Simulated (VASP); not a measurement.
**Sb: single point with PBEsol**

The system is Sb.

```xyz
1
Lattice="3.0968 0.0000 0.0000 0.0000 3.0968 0.0000 0.0000 0.0000 3.1600" Properties=species:S:1:pos:R:3 pbc="T T T"
Sb    0.0000    0.0000    0.0000
```

This cell differs from its parent crystal: equal xx and yy strain of -2 %.

| Quantity | Value |
| --- | --- |
| Program | VASP 6.6.1 |
| Task | single point |
| Functional | PBEsol |
| Potentials or basis | VASP PAW PBE potentials, release 64 (Sb) |
| Cutoff | 500 eV |
| k mesh | 12 × 12 × 12 |
| Occupations | fermi-dirac, width 0.08 eV |
| Spin | no spin polarisation |

| Item | Value |
| --- | --- |
| Pressure | -2.8 GPa |
| Band gap on the k mesh | zero (an odd number of electrons rules out a gap without spin polarisation) |

Stress tensor (GPa, compression positive):
```
-2.46  0.00  0.00
 0.00 -2.46  0.00
 0.00  0.00 -3.57
```

Levels at points of the mesh, in eV from the Fermi level:
```tsv
k point	band 1	band 2	band 3	band 4	band 5	band 6	band 7
(0.00, 0.00, 0.00)	-12.35	2.79	3.34	3.34	6.68	7.00	8.04
(0.50, 0.00, 0.00)	-9.90	-5.58	4.81	5.38	8.93	10.27	11.01
(0.50, 0.50, 0.00)	-7.29	-3.50	-3.50	2.14	6.85	12.59	12.92
(0.00, 0.00, 0.50)	-10.15	-5.52	5.16	5.16	8.95	10.61	11.37
(0.50, 0.00, 0.50)	-7.57	-3.69	-3.41	2.10	7.22	12.76	13.12
(0.50, 0.50, 0.50)	-4.70	-1.74	-1.74	-1.44	4.66	4.83	4.83
```

Wall time 15 s on 1 thread of Intel Xeon 8481C (shared host), peak memory 0.17 GiB.

Caveat: the cell differs from its parent crystal (equal xx and yy strain of -2 %); the PAW data sets were made with another functional, which shifts forces and pressure a little; spin-orbit coupling is left out, which moves the levels of the heavy elements; an odd number of electrons without spin polarisation forces a metal; a magnetic or distorted state may lie lower.
